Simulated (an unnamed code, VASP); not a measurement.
## One calculation of ZnO, two programs

Contents of INCAR:

```
SYSTEM = ZnO
ALGO = Normal
EDIFF = 1E-6
ENCUT = 600
GGA = CA
GGA_COMPAT = .FALSE.
ISIF = 2
ISMEAR = 0
LASPH = .TRUE.
LCHARG = .FALSE.
LREAL = .FALSE.
LWAVE = .FALSE.
NBANDS = 16
NELM = 120
PREC = Accurate
SIGMA = 0.05
```

Contents of KPOINTS:

```
k-points
0
G
  14 14 14
  0 0 0
```

Contents of POSCAR:

```
ZnO
1.0
    0.0000000000      2.1928285848      2.1928285848
    2.1928285848      0.0000000000      2.1928285848
    2.1928285848      2.1928285848      0.0000000000
Zn O
1 1
Direct
    0.0000000000      0.0000000000      0.0000000000
    0.5000000000      0.5000000000      0.5000000000
```

Input for the unnamed code:

```yaml
crystal:
  lattice:
    - [0.0, 2.1928285848, 2.1928285848]
    - [2.1928285848, 0.0, 2.1928285848]
    - [2.1928285848, 2.1928285848, 0.0]
  atoms:
    - { symbol: Zn, position: [0.0, 0.0, 0.0] }
    - { symbol: O, position: [0.5, 0.5, 0.5] }
basis:
  ecutwfc: 420
kpoints:
  mp_grid: { grid: [14, 14, 14] }
hamiltonian:
  xc: lda
scf:
  occupations: { method: gaussian, width: 0.05 }
output:
  forces: true
  stress: true
  eigenvalues: true
```

Alike in both runs: task single point; functional LDA; k mesh 14 × 14 × 14; occupations gaussian, width 0.05 eV; no spin polarisation.

|  | VASP | unnamed code |
| --- | --- | --- |
| version | VASP 6.6.1 | unnamed code |
| potentials or method | VASP PAW LDA potentials, release 64 (Zn, O), cutoff 600 eV | scalar-relativistic, plane waves, PAW |
| valence electrons in the cell | 18 | 18 |

VASP gave:

```
gap on the k mesh at the Fermi level (eV) : 0.54
least direct gap on the mesh (eV)         : 1.65
pressure (GPa)                            : -18.3
```

**Question.** Which values does the unnamed code return?

**Answer.** gap on the k mesh at the Fermi level (eV): 0.54; least direct gap on the mesh (eV): 1.65; pressure (GPa): -19.0.

LDA's correlation is that of Perdew and Zunger in VASP and of Perdew and Wang (1992) in the unnamed code.

How long it took:

|  | unnamed code | VASP |
| --- | --- | --- |
| wall time | 4 s | not given |
| run on | 1 thread | 1 core |
| processor | not recorded | Intel Xeon Platinum 8488C (Sapphire Rapids) |
| launch command | `dft run input.yaml --threads 1 --pin off --max-ram 1331MiB --backend cpu --events-out ev --progress --plain --runs-dir out` | `mpirun -np 1 vasp_std > vasp.out` |

Each time is that of a single run on a shared host, so it is rough. A run may also have computed things that aren't shown. The unnamed code was a development build.
